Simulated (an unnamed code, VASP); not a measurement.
One calculation of ZnSnN2, two programs

POSCAR

```
ZnSnN2
1.0
    3.2102348802      0.0000000000      0.0000000000
    0.0000000000      4.2915871166      0.0000000000
    0.0000000000      0.0000000000      6.5800481296
Zn N Sn
2 4 2
Direct
    0.0000000000      0.0000000000      0.9006279581
    0.5000000000      0.5000000000      0.0993720419
    0.0000000000      0.5000000000      0.8658461588
    0.5000000000      0.0000000000      0.1341538412
    0.0000000000      0.5000000000      0.4031389688
    0.5000000000      0.0000000000      0.5968610312
    0.0000000000      0.0000000000      0.3624769080
    0.5000000000      0.5000000000      0.6375230920
```

INCAR.step1

```
PREC = Accurate
ENCUT = 520
EDIFF = 1E-5
ISMEAR = 0
SIGMA = 0.01
LREAL = False
LASPH = True
NELM = 80
ALGO = Normal
ISIF = 2
LWAVE = True
NBANDS = 46
GGA = PE
KPAR = 4
```

File INCAR.step2:

```
PREC = Accurate
ENCUT = 520
EDIFF = 1E-6
ISMEAR = 0
SIGMA = 0.01
LREAL = False
LASPH = True
NELM = 80
ALGO = Normal
ISIF = 2
LWAVE = False
LCHARG = True
GGA = PE
LHFCALC = True
AEXX = 0.25
PRECFOCK = Fast
LVHAR = True
NBANDS = 46
ISTART = 1
KPAR = 4
```

Contents of KPOINTS:

```
regular mesh
0
Gamma
  4 4 2
```

Input for the unnamed code:

```yaml
crystal:
  lattice:
    - [3.2102348802, 0.0, 0.0]
    - [0.0, 4.2915871166, 0.0]
    - [0.0, 0.0, 6.5800481296]
  atoms:
    - { symbol: Zn, position: [0.0, 0.0, 0.9006279581] }
    - { symbol: "N", position: [0.0, 0.5, 0.8658461588] }
    - { symbol: Zn, position: [0.5, 0.5, 0.0993720419] }
    - { symbol: "N", position: [0.5, 0.0, 0.1341538412] }
    - { symbol: Sn, position: [0.0, 0.0, 0.362476908] }
    - { symbol: "N", position: [0.0, 0.5, 0.4031389688] }
    - { symbol: Sn, position: [0.5, 0.5, 0.637523092] }
    - { symbol: "N", position: [0.5, 0.0, 0.5968610312] }
kpoints:
  mp_grid: { grid: [4, 4, 2] }
  band_path:
    path:
      - [0.0, 0.0, 0.0]
      - [0.5, 0.0, 0.0]
      - [0.5, 0.5, 0.0]
      - [0.0, 0.5, 0.0]
      - [0.0, 0.0, 0.5]
      - [0.5, 0.0, 0.5]
      - [0.5, 0.5, 0.5]
      - [0.0, 0.5, 0.5]
      - [0.145833, 0.466146, -0.5]
    npoints: 1
hamiltonian:
  xc: pbe0
scf:
  occupations: { method: fixed }
  n_extra_bands: 6
output:
  forces: true
  stress: true
  eigenvalues: true
```

Alike in both runs: task single point; functional PBE0; k mesh 4 × 4 × 2; no spin polarisation.

|  | VASP | unnamed code |
| --- | --- | --- |
| version | VASP 6.6.1 | unnamed code |
| potentials or method | VASP PAW PBE potentials, release 64 (Zn, N, Sn_d) | plane waves, PAW |
| plane-wave cutoff (eV) | 520 | 420 |
| occupations | gaussian, width 0.01 eV | fixed |
| valence electrons in the cell | 72 | 72 |

VASP gave:

```
gap on the k mesh at the Fermi level (eV) : 2.56
pressure (GPa)                            : -1.4
rms of the force components (eV/Å)        : 0.072
```

Question: Estimate the unnamed code's values.

Answer: gap on the k mesh at the Fermi level (eV): 2.53; pressure (GPa): -1.8; rms of the force components (eV/Å): 0.070.

The unnamed code's warnings: stress exchange threshold loose, stress scf threshold loose.

The k mesh is coarse, so the values compare programs but aren't converged.

Time and hardware:

|  | unnamed code | VASP |
| --- | --- | --- |
| wall time | 52 s | not given |
| run on | 2 threads | 4 cores (one MPI rank each) |
| processor | AMD EPYC 7R13 (Zen 3) | AMD EPYC 7R13 (Zen 3) |
| GPUs | 1 NVIDIA H100 GPU | none |
| launch command | not recorded | `mpirun -np 4 vasp_std > vasp.out` |

Each run was timed once on a shared host, so it is rough. A time includes anything else that the run computed. The unnamed code was a development build. These times show the scale of the cost.
